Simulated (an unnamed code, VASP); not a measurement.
One calculation of ZnS, two programs

File INCAR:

```
SYSTEM = ZnS
  PREC = Accurate
  ENCUT = 520
  EDIFF = 1E-7
  ISMEAR = -1
  SIGMA = 0.05
  LREAL = .FALSE.
  LASPH = .TRUE.
  NELM = 100
  ALGO = Normal
  ISIF = 2
  LWAVE = .FALSE.
  LCHARG = .FALSE.
  GGA = PE
  NBANDS = 66
```

KPOINTS

```
Automatic mesh
0
G
  8 8 2
  0 0 0
```

POSCAR

```
ZnS
1.0
    3.8621636474      0.0000000000      0.0000000000
   -1.9310818237      3.3447318322      0.0000000000
    0.0000000000      0.0000000000     18.9359391258
Zn S
6 6
Direct
    0.3333333333      0.6666666667      0.8333300000
    0.6666666667      0.3333333333      0.3333300000
    0.6666666667      0.3333333333      0.6666700000
    0.3333333333      0.6666666667      0.1666700000
    0.0000000000      0.0000000000      0.5000000000
    0.0000000000      0.0000000000      0.0000000000
    0.3333333333      0.6666666667      0.9583300000
    0.6666666667      0.3333333333      0.4583300000
    0.6666666667      0.3333333333      0.7916700000
    0.3333333333      0.6666666667      0.2916700000
    0.0000000000      0.0000000000      0.6250000000
    0.0000000000      0.0000000000      0.1250000000
```

input.yaml

```yaml
crystal:
  lattice:
    - [3.8621636474, 0.0, 0.0]
    - [-1.9310818237, 3.3447318322, 0.0]
    - [0.0, 0.0, 18.9359391258]
  atoms:
    - { symbol: Zn, position: [0.3333333333, 0.6666666667, 0.83333] }
    - { symbol: Zn, position: [0.6666666667, 0.3333333333, 0.33333] }
    - { symbol: Zn, position: [0.6666666667, 0.3333333333, 0.66667] }
    - { symbol: Zn, position: [0.3333333333, 0.6666666667, 0.16667] }
    - { symbol: Zn, position: [0.0, 0.0, 0.5] }
    - { symbol: Zn, position: [0.0, 0.0, 0.0] }
    - { symbol: S, position: [0.3333333333, 0.6666666667, 0.95833] }
    - { symbol: S, position: [0.6666666667, 0.3333333333, 0.45833] }
    - { symbol: S, position: [0.6666666667, 0.3333333333, 0.79167] }
    - { symbol: S, position: [0.3333333333, 0.6666666667, 0.29167] }
    - { symbol: S, position: [0.0, 0.0, 0.625] }
    - { symbol: S, position: [0.0, 0.0, 0.125] }
hamiltonian:
  xc: pbe
  pseudopotentials: { kind: paw, core: small }
kpoints:
  mp_grid: { grid: [8, 8, 2] }
scf:
  occupations: { method: fermi_dirac, width: 0.05 }
output:
  forces: true
  stress: true
  eigenvalues: true
```

Alike in both runs: task single point; functional PBE; k mesh 8 × 8 × 2; occupations fermi-dirac, width 0.05 eV; no spin polarisation.

|  | VASP | unnamed code |
| --- | --- | --- |
| version | VASP 6.6.1 | unnamed code |
| potentials or method | VASP PAW PBE potentials, release 64 (Zn, S) | unnamed-code PAW |
| plane-wave cutoff (eV) | 520 | 420 |
| valence electrons in the cell | 108 | 108 |

```csv
,VASP,unnamed code,unnamed code less VASP
gap on the k mesh at the Fermi level (eV),1.99,1.99,-0.003
least direct gap on the mesh (eV),1.99,1.99,-0.003
pressure (GPa),-0.6,-0.7,-0.14
rms of the force components (eV/Å),0.009,0.008,-0.0001
```

Atom by atom the forces differ by 0.000 eV/Å (rms over components). With one functional, cell and mesh, what is left measures potentials, basis and numerics.

Run times:

|  | VASP | unnamed code |
| --- | --- | --- |
| wall time | not given | 11 s |
| run on | 1 core | 2 threads |
| processor | Intel Xeon Platinum 8259CL (Skylake/Cascade Lake) | Arm Neoverse V2 |
| launch command | `mpirun -np 1 vasp_std > vasp.out` | `dft run input.yaml --threads 2 --pin off --max-ram 5120MiB --backend cpu --events-out ev --progress --plain --runs-dir out` |

Each run was timed once on a shared host, so it is rough. A run may also have computed things that aren't shown. The unnamed code was a development build.
